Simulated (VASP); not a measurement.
# Pd (Fm-3m) in VASP: notebook

Runs on Pd. Level: PBE. Tasks: single point, relaxation of cell and atoms.

Everything below comes from runs of VASP 6.6.1. Logs are shortened: lines on timing, memory, paths and dates and some standing lists are left out, and cuts for length are marked.

### Step 1. The cell of the first run

Symmetry: Fm-3m, No. 225, cubic system. The conventional cell has a = 3.952 Å, b = 3.952 Å, c = 3.952 Å, α = 90.00°, β = 90.00°, γ = 90.00°. Within 3.7 Å of Pd (site symmetry m-3m) lie 12 Pd at 2.79 Å.

### Step 2. Single point, PBE

The input, INCAR:

```
PREC = Accurate
ENCUT = 500
EDIFF = 1E-6
ISMEAR = 0
SIGMA = 0.1
LREAL = False
LASPH = True
NELM = 120
ALGO = Normal
ISIF = 2
LWAVE = False
LCHARG = False
GGA = PE
NBANDS = 11
GGA_COMPAT = False
```

The input, KPOINTS:

```
regular mesh
0
Gamma
  8 8 8
```

The input, POSCAR:

```
Pd
1.0
    0.0000000000      1.9758862550      1.9758862550
    1.9758862550      0.0000000000      1.9758862550
    1.9758862550      1.9758862550      0.0000000000
Pd
1
Direct
    0.0000000000      0.0000000000      0.0000000000
```

Potentials or basis: VASP PAW PBE potentials, release 64 (Pd).

Run with:

```sh
> cat potpaw_PBE.64/Pd/POTCAR > POTCAR
> mpirun -np 1 vasp_std > vasp.out
```

OUTCAR:

```text
PREC = Accurate
   ENCUT = 500
   EDIFF = 1E-6
   ISMEAR = 0
   LREAL = False
   LASPH = True
   NELM = 120
   ISIF = 2
   GGA = PE

 ion  position               nearest neighbor table
   1  0.000  0.000  0.000-

  LATTYP: Found a face centered cubic cell.
 ALAT       =     3.9517725100

  Lattice vectors:

 A1 = (   0.0000000000,   1.9758862550,   1.9758862550)
 A2 = (   1.9758862550,   0.0000000000,   1.9758862550)
 A3 = (   1.9758862550,   1.9758862550,   0.0000000000)

Analysis of symmetry for initial positions (statically):
=====================================================================
 Subroutine PRICEL returns:
 Original cell was already a primitive cell.

 Routine SETGRP: Setting up the symmetry group for a
 face centered cubic supercell.

 Subroutine GETGRP returns: Found 48 space group operations
 (whereof 48 operations were pure point group operations)
 out of a pool of 48 trial point group operations.

The static configuration has the point symmetry O_h .

Analysis of symmetry for dynamics (positions and initial velocities):
=====================================================================
 Subroutine PRICEL returns:
 Original cell was already a primitive cell.

 Routine SETGRP: Setting up the symmetry group for a
 face centered cubic supercell.

 Subroutine GETGRP returns: Found 48 space group operations
 (whereof 48 operations were pure point group operations)
 out of a pool of 48 trial point group operations.

The dynamic configuration has the point symmetry O_h .

 Subroutine INISYM returns: Found 48 space group operations
 (whereof 48 operations are pure point group operations),
 and found     1 'primitive' translations

----------------------------------------------------------------------------------------

                                     Primitive cell

  volume of cell :      15.4282

  direct lattice vectors                    reciprocal lattice vectors
     0.000000000  1.975886255  1.975886255    -0.253051004  0.253051004  0.253051004
     1.975886255  0.000000000  1.975886255     0.253051004 -0.253051004  0.253051004
     1.975886255  1.975886255  0.000000000     0.253051004  0.253051004 -0.253051004

  length of vectors
     2.794325140  2.794325140  2.794325140     0.438297195  0.438297195  0.438297195

  position of ions in fractional coordinates (direct lattice)
     0.000000000  0.000000000  0.000000000

  ion indices of the primitive-cell ions
   primitive index   ion index
                 1           1
[... 73 lines left out ...]
   LREAL  =      F    real-space projection
   EDIFFG = 0.1E-04   stopping-criterion for IOM
   NSW    =      0    number of steps for IOM
   IBRION =     -1    ionic relax: 0-MD 1-quasi-New 2-CG
   NFREE  =      0    steps in history (QN), initial steepest desc. (CG)
   ISIF   =      2    stress and relaxation
   ISYM   =      2    0-nonsym 1-usesym 2-fastsym
   POTIM  = 0.5000    time-step for ionic-motion
   TEBEG  =    0.0;   TEEND  =   0.0 temperature during run
   PSTRESS=    0.0 pullay stress
   NELECT =      10.0000    total number of electrons
   NUPDOWN=      -1.0000    fix difference up-down
   EMIN   =  10.00;   EMAX   =-10.00  energy-range for DOS
   EFERMI =   0.00;   METHOD = LEGACY
   ISMEAR =     0;   SIGMA  =   0.10  broadening in eV -4-tet -1-fermi 0-gaus
   EFERMI_NEDOS =   21; number of points for ismear=-14 and -15
   IALGO  =     38    algorithm
   IMIX   =      4    mixing-type and parameters
     AMIX     =   0.40;   BMIX     =  1.00
     AMIX_MAG =   1.60;   BMIX_MAG =  1.00
  volume/ion in A,a.u.               =      15.43       104.11
  Fermi-wavevector in a.u.,A,eV,Ry     =   1.416782  2.677329 27.310566  2.007270
  Thomas-Fermi vector in A             =   2.538080
   LORBIT       =      0    0 simple, 1 ext, 2 COOP (PROOUT), +10 PAW based schemes
   GGA     = PE    functional components
   LHFCALC =     F    Hartree Fock is set to
   AEXX    =    0.0000 exact exchange contribution
   IVDW    =     0    specifies the selected vdW correction
   LEPSILON=     F    determine dielectric tensor
   LRPA    =     F    only Hartree local field effects (RPA)
 non-spin polarized calculation
 Gauss-broadening in eV      SIGMA  =   0.10
  energy-cutoff  :      500.00
  volume of cell :       15.43
 maximum number of plane-waves:       399
   NGX = 11   NGY = 11   NGZ = 11

 number of electron      10.0000000 magnetization

 number of electron       9.9999995 magnetization

 Free energy of the ion-electron system (eV)
  ---------------------------------------------------
  ext. energy  EPLUGINS =         0.00000000
  ---------------------------------------------------
  free energy    TOTEN  =        -5.20395335 eV

  energy without entropy =       -5.19248386  energy(sigma->0) =       -5.19821861

 E-fermi :   9.1403     XC(G=0): -12.8994

 val. band max:        9.1356079205   @ k =   0.5000   0.2500   0.0000
 cond. band min:       9.2211143125   @ k =   0.5000   0.3750   0.0000
 fundamental gap:      0.0855063920
 Fermi energy:         9.1403007311

 k-point     1 :       0.0000    0.0000    0.0000
  band No.  band energies     occupation
      1       2.2469      2.00000
      2       6.4367      2.00000
      3       6.4367      2.00000
      4       6.4367      2.00000
      5       7.9304      2.00000
      6       7.9304      2.00000
      7      26.2063      0.00000
      8      30.7219      0.00000
      9      30.7219      0.00000
     10      30.7219      0.00000
     11      35.4346      0.00000
[... 309 lines left out ...]
 k-point    24 :      -0.3750    0.2500    0.1250
  band No.  band energies     occupation
      1       4.9982      2.00000
      2       5.7031      2.00000
      3       6.8111      2.00000
      4       7.2455      2.00000
      5       8.9297      1.99711
      6      13.7881      0.00000
      7      16.1331      0.00000
      8      24.3848      0.00000
      9      24.5802      0.00000
     10      29.8752      0.00000
     11      35.3240      0.00000

 [... further k-points ...]
[... 5 lines left out ...]
  --------------------------------------------------------------------------------------
  -------------------------------------------------------------------------------------
  Total       -0.0610047     -0.0610047     -0.0610047      0.0000000      0.0000000      0.0000000
  in kB       -6.3351638     -6.3351638     -6.3351638      0.0000000      0.0000000      0.0000000
  external PRESSURE =      -6.3351638 kB  Pullay stress =       0.0000000 kB

 VOLUME and BASIS-vectors are now :
 -----------------------------------------------------------------------------
  energy-cutoff  :      500.00
  volume of cell :       15.43
      direct lattice vectors                 reciprocal lattice vectors
     0.000000000  1.975886255  1.975886255    -0.253051004  0.253051004  0.253051004
     1.975886255  0.000000000  1.975886255     0.253051004 -0.253051004  0.253051004
     1.975886255  1.975886255  0.000000000     0.253051004  0.253051004 -0.253051004

 POSITION                                       TOTAL-FORCE (eV/Angst)
 -----------------------------------------------------------------------------------
      0.00000      0.00000      0.00000        -0.000000     -0.000000     -0.000000
 -----------------------------------------------------------------------------------
    total drift:                                0.000000      0.000000      0.000000

  FREE ENERGIE OF THE ION-ELECTRON SYSTEM (eV)
  ---------------------------------------------------
  free  energy   TOTEN  =        -5.2039533488 eV

  energy  without entropy=       -5.1924838650  energy(sigma->0) =       -5.19821861
```

stdout:

```text
POSCAR found type information on POSCAR Pd
 POSCAR found :  1 types and       1 ions
 scaLAPACK will be used
 LDA part: xc-table for (Slater+PW92), standard interpolation
 POSCAR, INCAR and KPOINTS ok, starting setup
 FFT: planning ... GRIDC
 FFT: planning ... GRID_SOFT
 FFT: planning ... GRID
 WAVECAR not read
 entering main loop
```

It took 3.1 s on 1 thread of Intel Xeon 8481C, shared host; peak memory 0.12 GiB.

What came out:

- Free energy: -5.2040 eV
- Pressure: -0.6 GPa
- Band gap on the k mesh: zero (bands 5 and 6 overlap by 1.48 eV)

Levels at points of the mesh, in eV from the Fermi level:
| k point | band 3 | band 4 | band 5 | band 6 | band 7 | band 8 |
| --- | --- | --- | --- | --- | --- | --- |
| (0.00, 0.00, 0.00) | -2.70 | -2.70 | -1.21 | -1.21 | 17.07 | 21.58 |
| (0.50, 0.00, 0.00) | -2.75 | -0.09 | -0.09 | 1.02 | 6.90 | 16.40 |
| (0.50, 0.50, 0.00) | -0.12 | 0.21 | 0.21 | 3.26 | 10.23 | 12.87 |

### Step 3. Single point, PBE

This run uses another cell than the first one, of 15.32 Å³/atom.

The input, INCAR:

```
SYSTEM = Pd
  PREC = Accurate
  ENCUT = 500
  EDIFF = 1E-6
  ISMEAR = 0
  SIGMA = 0.1
  LREAL = .False.
  LASPH = .True.
  NELM = 120
  ALGO = Normal
  ISIF = 2
  LWAVE = .False.
  LCHARG = .False.
  GGA = PE
  NBANDS = 11
  GGA_COMPAT = .False.
```

The input, KPOINTS:

```
Automatic mesh
0
Gamma
  18 18 18
  0 0 0
```

The input, POSCAR:

```
Pd
1.0
    0.0000000000      1.9711222577      1.9711222577
    1.9711222577      0.0000000000      1.9711222577
    1.9711222577      1.9711222577      0.0000000000
Pd
1
Direct
    0.0000000000      0.0000000000      0.0000000000
```

Potentials or basis: VASP PAW PBE potentials, release 64 (Pd).

Run with:

```sh
> cat potpaw_PBE.64/Pd/POTCAR > POTCAR
> mpirun -np 1 vasp_std > vasp.out
```

Run time: 22 s. Hardware: 1 thread of Intel Xeon 8481C, shared host; peak memory 0.15 GiB.

Results (log left out):

| Quantity | Value |
| --- | --- |
| Free energy | -5.2259 eV |
| Pressure | -0.2 GPa |
| Band gap on the k mesh | zero (bands 5 and 6 overlap by 1.48 eV) |

Levels at points of the mesh, in eV from the Fermi level:
```tsv
k point	band 1	band 2	band 3	band 4	band 5	band 6	band 7	band 8	band 9	band 10
(0.00, 0.00, 0.00)	-6.85	-2.67	-2.67	-2.67	-1.15	-1.15	17.17	21.74	21.74	21.74
(0.50, 0.00, 0.00)	-5.00	-2.71	-2.71	-0.02	-0.02	1.10	7.03	16.52	20.74	20.74
(0.50, 0.50, 0.00)	-5.07	-4.80	-0.05	0.27	0.27	3.36	10.39	13.01	13.01	21.03
```

### Step 4. Relaxation of cell and atoms, PBE

The input, INCAR:

```
  ALGO = Normal
  EDIFF = 1E-7
  EDIFFG = -0.005
  ENCUT = 500
  GGA = PE
  GGA_COMPAT = F
  IBRION = 2
  ISIF = 3
  ISMEAR = 0
  LASPH = T
  LCHARG = F
  LREAL = F
  LWAVE = F
  NELM = 120
  NELMIN = 4
  NSW = 100
  PREC = Accurate
  SIGMA = 0.1
```

The input, KPOINTS:

```
k-points
0
Gamma
  18 18 18
```

The input, POSCAR:

```
Pd
1.0
    0.0000000000      1.9758862550      1.9758862550
    1.9758862550      0.0000000000      1.9758862550
    1.9758862550      1.9758862550      0.0000000000
Pd
1
Direct
    0.0000000000      0.0000000000      0.0000000000
```

Run with:

```sh
> cat potpaw_PBE.64/Pd/POTCAR > POTCAR
> mpirun -np 1 vasp_std > vasp.out
```

Run time: 37 s. Hardware: 1 thread of Intel Xeon 8481C, shared host; peak memory 0.15 GiB.

Results (log left out):

```yaml
Free_energy: -5.2260 eV
Relaxed_volume: 15.29 Å³/atom
Relaxed_cell: a = 2.786 Å, b = 2.786 Å, c = 2.786 Å, α = 60.00°, β = 60.00°, γ = 60.00°
Space_group_after_relaxing_to_0.1_Å: Fm-3m (No. 225)
Energy_gained_by_relaxing: 0.6 meV/atom
Ionic_steps: 3
Pressure_after_relaxing: 0.0 GPa
Band_gap_on_the_k_mesh: zero (bands 5 and 6 overlap by 1.49 eV)
```

Step by step:
| step | energy change (eV) | largest force (eV/Å) | pressure (GPa) | volume (Å³) |
| --- | --- | --- | --- | --- |
| 1 | 0.0000 | 0.0000 | -1.44 | 15.43 |
| 2 | 0.0004 | 0.0000 | 1.96 | 15.12 |
| 3 | -0.0006 | 0.0000 | 0.01 | 15.29 |

Final structure:
```cif
data_structure
_symmetry_space_group_name_H-M 'P 1'
_symmetry_Int_Tables_number 1
_cell_length_a 2.7861
_cell_length_b 2.7861
_cell_length_c 2.7861
_cell_angle_alpha 60.000
_cell_angle_beta 60.000
_cell_angle_gamma 60.000
_cell_volume 15.29
loop_
_atom_site_label
_atom_site_type_symbol
_atom_site_fract_x
_atom_site_fract_y
_atom_site_fract_z
_atom_site_occupancy
Pd1 Pd 0.00000 0.00000 0.00000 1
```

Levels at points of the mesh, in eV from the Fermi level:
```tsv
k point	band 2	band 3	band 4	band 5	band 6	band 7	band 8	band 9
(0.00, 0.00, 0.00)	-2.67	-2.67	-2.67	-1.16	-1.16	17.17	21.75	21.75
(0.50, 0.00, 0.00)	-2.72	-2.72	-0.02	-0.02	1.10	7.04	16.52	20.76
(0.50, 0.50, 0.00)	-4.82	-0.05	0.27	0.27	3.36	10.41	13.02	13.02
```

### Step 5. The runs side by side

```tsv
task	cell	k mesh	gap on the mesh (eV)	pressure (GPa)
single point	a = 2.794 Å, angles 60.0°, 1 atom	8 × 8 × 8	none	-0.6
single point	a = 2.788 Å, angles 60.0°, 1 atom	18 × 18 × 18	none	-0.2
relaxation of cell and atoms	relaxed from a = 2.794 Å, angles 60.0°, 1 atom	18 × 18 × 18	none	0.0
```

Alike in all rows: level PBE; potentials or basis VASP PAW PBE potentials, release 64 (Pd); no spin polarisation; cutoff (eV) 500; smearing gaussian 0.1 eV.

Total energies depend on the potentials used, so only differences within one code and one set of settings carry meaning.

The gap in the log of VASP goes by the Fermi energy; the results here count the filled bands.